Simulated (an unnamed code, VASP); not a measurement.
# Two plane-wave programs on Pt

POSCAR

```
Pt
1.0
    2.7606656158      0.0000000000      0.0000000000
   -1.3803328079      2.3908065546      0.0000000000
    0.0000000000      0.0000000000      4.7921340000
Pt
2
Direct
    0.3333333333      0.6666666667      0.2500000000
    0.6666666667      0.3333333333      0.7500000000
```

INCAR.step1

```
PREC = Accurate ; ENCUT = 630
ISMEAR = -1 ; SIGMA = 0.05
LREAL = F ; LASPH = T
NELM = 120 ; NBANDS = 25
GGA = PE ; ALGO = Normal
EDIFF = 1E-5 ; LWAVE = T
LCHARG = F ; GGA_COMPAT = F
```

INCAR.step2

```
PREC = Accurate ; ENCUT = 630
EDIFF = 1E-6 ; ISMEAR = -1
SIGMA = 0.05 ; LREAL = F
LASPH = T ; NELM = 120
ALGO = Normal ; ISIF = 2
LWAVE = F ; LCHARG = F
METAGGA = R2SCAN ; LMIXTAU = T
NBANDS = 25 ; ISTART = 1
GGA_COMPAT = F
```

The input KPOINTS:

```
Automatic mesh
0
Gamma
  11 11 6
```

Contents of input.yaml:

```yaml
crystal:
  lattice:
    - [2.7606656158, 0.0, 0.0]
    - [-1.3803328079, 2.3908065546, 0.0]
    - [0.0, 0.0, 4.792134]
  atoms:
    - { symbol: Pt, position: [0.3333333333, 0.6666666667, 0.25] }
    - { symbol: Pt, position: [0.6666666667, 0.3333333333, 0.75] }
hamiltonian:
  xc: r2scan
  pseudopotentials: { kind: paw }
kpoints:
  mp_grid: { grid: [11, 11, 6] }
scf:
  occupations: { method: fermi_dirac, width: 0.05 }
output:
  forces: true
  stress: true
  eigenvalues: true
```

Alike in both runs: task single point; functional r2SCAN; k mesh 11 × 11 × 6; occupations fermi-dirac, width 0.05 eV; no spin polarisation.

```csv
,VASP,unnamed code
version,VASP 6.6.1,unnamed code
potentials or method,"VASP PAW PBE potentials, release 64 (Pt_sv_GW)",unnamed-code PAW
plane-wave cutoff (eV),630,500
valence electrons in the cell,36,36
```

|  | VASP | unnamed code | unnamed code less VASP |
| --- | --- | --- | --- |
| gap on the k mesh at the Fermi level (eV) | none | none | - |
| pressure (GPa) | -6.9 | -6.2 | +0.66 |
| traceless stress, the component that is largest in VASP (GPa) | 0.44 | 0.41 | -0.029 |

VASP's potentials were made for PBE, not for r2SCAN. A gap of «none» marks a metal or a gap that the smearing closes.

Spin-orbit coupling is off throughout.

Time and hardware:

|  | VASP | unnamed code |
| --- | --- | --- |
| wall time | not given | 2.6 s |
| run on | 1 core | 2 threads |
| processor | AMD EPYC 7R43 (Zen 3) | Arm Neoverse V2 |
| launch command | `mpirun -np 1 vasp_std > vasp.out` | `dft run input.yaml --threads 2 --pin off --max-ram 5632MiB --backend cpu --events-out ev --progress --plain --runs-dir out` |

Each time is that of a single run on a host shared with other jobs, which can slow it. A run may also have computed things that aren't shown. The unnamed code was a development build. These times show the scale of the cost.
